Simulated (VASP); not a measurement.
Wanted: the native input for a VASP 6.6.1 run.

```
Task                   : single point
Functional             : r2SCAN
Potentials or basis    : VASP PAW PBE potentials, release 64 (Ta_pv)
Cutoff                 : 550 eV
k mesh                 : 9 × 9 × 9
Occupations            : fermi-dirac, width 0.05 eV
Spin                   : no spin polarisation
Dipole correction      : no
Further INCAR settings : ALGO = Normal; EDIFF = 1e-06; NBANDS = 12
```

The system is Ta.

```
CELL_PARAMETERS angstrom
0.00000 2.10230 2.10230
2.10230 0.00000 2.10230
2.10230 2.10230 0.00000
ATOMIC_POSITIONS crystal
Ta 0.00000 0.00000 0.00000
```

This isn't the form of Ta at room conditions, which is bcc.

The input as run:

POSCAR

```
Ta
1.0
    0.0000000000      2.1022952532      2.1022952532
    2.1022952532      0.0000000000      2.1022952532
    2.1022952532      2.1022952532      0.0000000000
Ta
1
Direct
    0.0000000000      0.0000000000      0.0000000000
```

INCAR.step1

```
SYSTEM = Ta
  PREC = Accurate
  ENCUT = 550
  ISMEAR = -1
  SIGMA = 0.05
  LREAL = .FALSE.
  LASPH = .TRUE.
  NELM = 120
  NBANDS = 12
  GGA = PE
  ALGO = Normal
  EDIFF = 1E-5
  LWAVE = .TRUE.
  LCHARG = .FALSE.
  GGA_COMPAT = .FALSE.
```

INCAR.step2

```
SYSTEM = Ta
  PREC = Accurate
  ENCUT = 550
  EDIFF = 1E-6
  ISMEAR = -1
  SIGMA = 0.05
  LREAL = .FALSE.
  LASPH = .TRUE.
  NELM = 120
  ALGO = Normal
  ISIF = 2
  LWAVE = .FALSE.
  LCHARG = .FALSE.
  METAGGA = R2SCAN
  LMIXTAU = .TRUE.
  NBANDS = 12
  ISTART = 1
  GGA_COMPAT = .FALSE.
```

KPOINTS

```
Automatic mesh
0
G
  9 9 9
  0 0 0
```

Potentials or basis: VASP PAW PBE potentials, release 64 (Ta_pv).

Command:

```bash
$ cat potpaw_PBE.64/Ta_pv/POTCAR > POTCAR
$ cp INCAR.step1 INCAR
$ mpirun -np 1 vasp_std > vasp.out
$ cp INCAR.step2 INCAR
$ mpirun -np 1 vasp_std > vasp.out
```

It gave:

The pressure is 0.4 GPa. The band gap on the k mesh is zero (an odd number of electrons rules out a gap without spin polarisation).

Caveat: the PAW data sets were made with another functional, which shifts forces and pressure a little; spin-orbit coupling is left out, which moves the levels of the heavy elements.

Wall time 41 s on 1 thread of Intel Xeon 8481C, on a shared host, peak memory 0.15 GiB.
